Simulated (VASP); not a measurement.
# C (P6_3/mmc) in VASP: elastic constants with PBEsol

Aim: the elastic constants of C with PBEsol.

All numbers are computed with VASP 6.6.1; they aren't measurements. Logs are shortened: lines on timing, memory, paths and dates and some standing lists are left out, and cuts for length are marked.

### Step 1. The cell of the first run

The structure is hexagonal, space group P6_3/mmc (No. 194). The conventional cell has a = 2.459 Å, b = 2.459 Å, c = 7.277 Å, α = 90.00°, β = 90.00°, γ = 120.00°. C (site symmetry -6m2) has 3 C at 1.42 Å within 1.9 Å. C (site symmetry -6m2) has 3 C at 1.42 Å within 1.9 Å.

### Step 2. Elastic constants, PBEsol

Contents of INCAR:

```
SYSTEM = C
PREC = Accurate
ENCUT = 600
EDIFF = 1E-8
ISMEAR = -1
SIGMA = 0.15
LREAL = .False.
LASPH = .True.
NELM = 100
ALGO = Normal
ISIF = 3
LWAVE = .False.
LCHARG = .True.
GGA = PS
IBRION = 6
NFREE = 2
POTIM = 0.015
NSW = 1
```

Contents of KPOINTS:

```
regular mesh
0
Gamma
  18 18 6
  0 0 0
```

Contents of POSCAR:

```
C
1.0
    2.4589154345      0.0000000000      0.0000000000
   -1.2294577173      2.1294832320      0.0000000000
    0.0000000000      0.0000000000      7.2765474805
C
4
Direct
    0.0000000000      0.0000000000      0.0025000000
    0.0000000000      0.0000000000      0.5025000000
    0.3333333333      0.6666666667      0.0025000000
    0.6666666667      0.3333333333      0.5025000000
```

Potentials or basis: VASP PAW PBE potentials, release 64 (C).

Run with:

```console
$ cat potpaw_PBE.64/C/POTCAR > POTCAR
$ mpirun -np 1 vasp_std > vasp.out
```

OUTCAR:

```text
SYSTEM = C
   PREC = Accurate
   ENCUT = 600
   EDIFF = 1E-8
   ISMEAR = -1
   LREAL = .False.
   LASPH = .True.
   NELM = 100
   ISIF = 3
   GGA = PS
   IBRION = 6
   NFREE = 2
   POTIM = 0.015
   NSW = 1

 ion  position               nearest neighbor table
   1  0.000  0.000  0.002-   3 1.42   3 1.42   3 1.42
   2  0.000  0.000  0.502-   4 1.42   4 1.42   4 1.42
   3  0.333  0.667  0.002-   1 1.42   1 1.42   1 1.42
   4  0.667  0.333  0.502-   2 1.42   2 1.42   2 1.42

  LATTYP: Found a hexagonal cell.
 ALAT       =     2.4589154345
 C/A-ratio  =     2.9592508056

  Lattice vectors:

 A1 = (   2.4589154345,   0.0000000000,   0.0000000000)
 A2 = (  -1.2294577173,   2.1294832320,   0.0000000000)
 A3 = (   0.0000000000,   0.0000000000,   7.2765474805)

Analysis of symmetry for initial positions (statically):
=====================================================================
 Subroutine PRICEL returns:
 Original cell was already a primitive cell.

 Routine SETGRP: Setting up the symmetry group for a
 hexagonal supercell.

 Subroutine GETGRP returns: Found 24 space group operations
 (whereof  6 operations were pure point group operations)
 out of a pool of 24 trial point group operations.

The static configuration has the point symmetry C_3v.
 The point group associated with its full space group is D_6h.

Analysis of symmetry for dynamics (positions and initial velocities):
=====================================================================
 Subroutine PRICEL returns:
 Original cell was already a primitive cell.

 Routine SETGRP: Setting up the symmetry group for a
 hexagonal supercell.

 Subroutine GETGRP returns: Found 24 space group operations
 (whereof  6 operations were pure point group operations)
 out of a pool of 24 trial point group operations.

The dynamic configuration has the point symmetry C_3v.
 The point group associated with its full space group is D_6h.

 Subroutine INISYM returns: Found 24 space group operations
 (whereof  6 operations are pure point group operations),
 and found     1 'primitive' translations

----------------------------------------------------------------------------------------

                                     Primitive cell

  volume of cell :      38.1016

  direct lattice vectors                    reciprocal lattice vectors
     2.458915435  0.000000000  0.000000000     0.406683364  0.234798750  0.000000000
    -1.229457717  2.129483232  0.000000000     0.000000000  0.469597499  0.000000000
     0.000000000  0.000000000  7.276547480     0.000000000  0.000000000  0.137427812

  length of vectors
     2.458915435  2.458915434  7.276547480     0.469597499  0.469597499  0.137427812

  position of ions in fractional coordinates (direct lattice)
     0.000000000  0.000000000  0.002500000
     0.000000000  0.000000000  0.502500000
     0.333333333  0.666666667  0.002500000
     0.666666667  0.333333333  0.502500000

  ion indices of the primitive-cell ions
   primitive index   ion index
                 1           1
                 2           2
                 3           3
                 4           4

----------------------------------------------------------------------------------------

 KPOINTS: regular mesh

Automatic generation of k-mesh.
 Grid dimensions read from file:
 generate k-points for:   18   18    6

 Generating k-lattice:

  Cartesian coordinates                     Fractional coordinates (reciprocal lattice)
     0.022593520  0.013044375  0.000000000     0.055555556  0.000000000  0.000000000
[... 115 lines left out ...]
  -------------------------------------------------------------------------------------
  Total        0.1187806      0.1187806     -0.0685542     -0.0000000     -0.0000000      0.0000000
  in kB        4.9947398      4.9947398     -2.8827117     -0.0000000     -0.0000000      0.0000000
  external PRESSURE =       2.3689226 kB  Pullay stress =       0.0000000 kB
[... 95 lines left out ...]
  FREE ENERGIE OF THE ION-ELECTRON SYSTEM (eV)
  ---------------------------------------------------
  free  energy   TOTEN  =       -38.5615016773 eV

  energy  without entropy=      -38.5564867315  energy(sigma->0) =      -38.55899420

 E-fermi :   4.0875     XC(G=0): -10.0954

 val. band max:        4.0868482385   @ k =   0.3333   0.3333   0.3333
 cond. band min:       4.0908150346   @ k =   0.3333   0.3333   0.5000
 fundamental gap:      0.0039667961
 Fermi energy:         4.0875438547

 k-point     1 :       0.0000    0.0000    0.0000
  band No.  band energies     occupation
      1     -15.5399      2.00000
      2     -15.3584      2.00000
      3      -4.2865      2.00000
      4      -2.8659      2.00000
      5       1.0966      2.00000
      6       1.0966      2.00000
      7       1.1056      2.00000
      8       1.1056      2.00000
      9       7.6616      0.00000
     10      12.4292      0.00000
     11      12.4292      0.00000
     12      12.4583      0.00000
[... 333 lines left out ...]
      1     -10.7880      2.00000
      2     -10.6655      2.00000
      3      -8.1670      2.00000
      4      -8.0725      2.00000
      5      -3.1730      2.00000
      6      -3.1314      2.00000
      7       1.1198      2.00000
      8       1.9348      2.00000
      9       5.9613      0.00001
     10       6.5592      0.00000
     11      12.6626      0.00000
     12      12.9397      0.00000

 [... further k-points ...]

[... ionic steps 4 to 18 ...]

--------------------------------------- Ionic step       19  -------------------------------------------

 number of electron      16.0000001 magnetization

------------------------ aborting loop because EDIFF is reached ----------------------------------------
[... 71 lines left out ...]
--------------------------------------- Ionic step       21  -------------------------------------------

 number of electron      16.0000000 magnetization

 Free energy of the ion-electron system (eV)
  ---------------------------------------------------
  ext. energy  EPLUGINS =         0.00000000
  ---------------------------------------------------
  free energy    TOTEN  =       -38.58903464 eV

  energy without entropy =      -38.58376101  energy(sigma->0) =      -38.58639782

 E-fermi :   3.9645     XC(G=0):  -9.9877

 val. band max:        3.9642414784   @ k =   0.3333   0.3333   0.3333
 cond. band min:       3.9671066625   @ k =   0.3333   0.3333   0.5000
 fundamental gap:      0.0028651841
 Fermi energy:         3.9644755950

 k-point     1 :       0.0000    0.0000    0.0000
  band No.  band energies     occupation
      1     -15.6538      2.00000
      2     -15.4940      2.00000
      3      -4.3579      2.00000
      4      -3.0523      2.00000
      5       0.9728      2.00000
      6       0.9728      2.00000
      7       0.9807      2.00000
      8       0.9807      2.00000
      9       7.4579      0.00000
     10      12.3058      0.00000
     11      12.3068      0.00000
     12      12.3311      0.00000
[... 376 lines left out ...]
  FREE ENERGIE OF THE ION-ELECTRON SYSTEM (eV)
  ---------------------------------------------------
  free  energy   TOTEN  =       -38.5890346398 eV

  energy  without entropy=      -38.5837610066  energy(sigma->0) =      -38.58639782

 INTERNAL STRAIN TENSORS FROM STRAINED CELLS
 ============================================

 INTERNAL STRAIN TENSOR FOR ION    1 for displacements in x,y,z  (eV/Angst):
          X           Y           Z          XY          YZ          ZX
  --------------------------------------------------------------------------------
  x     0.00000    -0.00000     0.00000   -12.45040     0.00000    -0.00000
  y   -12.49048    12.54383    -0.00000    -0.00021    -0.00006     0.00031
  z     0.00000     0.00000     0.00000     0.00000     0.00139     0.00000

 INTERNAL STRAIN TENSORS FROM DISPLACED ATOMS
 ============================================

 INTERNAL STRAIN TENSOR FOR ION    1 for displacements in x,y,z  (eV/Angst):
          X           Y           Z          XY          YZ          ZX
  --------------------------------------------------------------------------------
  x     0.00000    -0.00000    -0.00000   -12.47106     0.00000     0.00000
  y   -12.47106    12.47106     0.00000    -0.00000     0.00000     0.00000
  z     0.00000     0.00000     0.00000     0.00000     0.00000     0.00000

 INTERNAL STRAIN TENSOR FOR ION    4 for displacements in x,y,z  (eV/Angst):
          X           Y           Z          XY          YZ          ZX
  --------------------------------------------------------------------------------
  x     0.00000    -0.00000     0.00000   -12.51731     0.00000     0.00000
  y   -12.51731    12.51731    -0.00000    -0.00000     0.00000     0.00000
  z     0.00000     0.00000    -0.00000     0.00000    -0.00000    -0.00000

 Eigenvectors and eigenvalues of the dynamical matrix
 ----------------------------------------------------

   1 f  =   47.295430 THz   297.165951 2PiTHz 1577.605733 cm-1   195.598094 meV
             X         Y         Z           dx          dy          dz
      0.000000  0.000000  0.018191     0.442949   -0.231951   -0.000000
      0.000000  0.000000  3.656465     0.442949   -0.231951    0.000000
     -0.000000  1.419655  0.018191    -0.442940    0.231947    0.000000
      1.229458  0.709828  3.656465    -0.442940    0.231947    0.000000
[... 71 lines left out ...]
  12 f/i=    0.000463 THz     0.002907 2PiTHz    0.015435 cm-1     0.001914 meV
             X         Y         Z           dx          dy          dz
      0.000000  0.000000  0.018191    -0.340531   -0.366107    0.000000
      0.000000  0.000000  3.656465    -0.340531   -0.366107    0.000000
     -0.000000  1.419655  0.018191    -0.340537   -0.366114    0.000000
      1.229458  0.709828  3.656465    -0.340537   -0.366114    0.000000

--------------------------------------------------------------------------------------------------------

 ELASTIC MODULI CONTR FROM IONIC RELAXATION (kBar)
 Direction    XX          YY          ZZ          XY          YZ          ZX
 --------------------------------------------------------------------------------
 XX        -242.6024    242.6024     -0.0000      0.0000     -0.0000     -0.0000
 YY         242.6024   -242.6024      0.0000      0.0000      0.0000      0.0000
 ZZ          -0.0000      0.0000     -0.0000      0.0000     -0.0000     -0.0000
 XY           0.0000      0.0000      0.0000   -242.6024      0.0000      0.0000
 YZ          -0.0000      0.0000     -0.0000      0.0000     -0.0000     -0.0000
 ZX          -0.0000      0.0000     -0.0000      0.0000     -0.0000     -0.0000
 --------------------------------------------------------------------------------

 TOTAL ELASTIC MODULI (kBar)
 Direction    XX          YY          ZZ          XY          YZ          ZX
 --------------------------------------------------------------------------------
 XX        9774.6184   1843.7678    -19.9796     -0.0000      0.0000      0.0000
 YY        1843.7678   9774.6184    -19.9796     -0.0000      0.0000      0.0000
 ZZ         -19.9796    -19.9796     64.4327      0.0000     -0.0000      0.0000
 XY          -0.0000     -0.0000      0.0000   3965.4253      0.0000      0.0000
 YZ           0.0000      0.0000     -0.0000      0.0000      8.5086     -0.0000
 ZX          -0.0000      0.0000      0.0000      0.0000     -0.0000      8.5087
 --------------------------------------------------------------------------------
```

Wall time 59 min (1 thread of Oxide Virtual Turin-like, shared host); peak memory 0.6 GiB.

What came out:

```
Voigt bulk modulus            : 258 GPa
Highest phonon frequency at Γ : 1578 cm⁻¹
```

Phonon frequencies in cm⁻¹ (negative: imaginary):
| q point | frequencies |
| --- | --- |
| (0.000, 0.000, 0.000) | 0 0 0 25 25 55 870 872 1576 1576 1578 1578 |

Elastic tensor in Voigt notation (GPa, in the Cartesian axes of the cell as first typed):
```
978 185  -2   0   0   0
185 978  -2   0   0   0
 -2  -2   6   0   0   0
  0   0   0   1   0   0
  0   0   0   0   1   0
  0   0   0   0   0 397
```

Clamped-ion elastic tensor (GPa):
```
1002  161   -2    0    0    0
 161 1002   -2    0    0    0
  -2   -2    6    0    0    0
   0    0    0    1    0    0
   0    0    0    0    1    0
   0    0    0    0    0  421
```

Pressure term: the pressures along x, y and z are 0.50, 0.50 and −0.29 GPa, from OUTCAR's first "in kB" line. With IBRION = 6, VASP's tables follow a convention in which the nine constants of the upper-left block (C11, C12, …, C33) lack the cell's pressure, while stability, moduli and sound speeds follow from the slopes of stress against strain, which include it. So each of those nine had the mean of the pressures along its two axes added, and the others, such as C44, are unchanged. For a stress that isn't hydrostatic this is approximate, and the constants may still be off by about 0.79 GPa. That makes C11 978 GPa in place of 977. The table in the OUTCAR excerpt is as VASP printed it.

Caveat: this functional lacks dispersion, which binds the layers, so the pressure and a relaxed spacing across them are unreliable; the PAW data sets were made with another functional, which shifts forces and pressure a little.
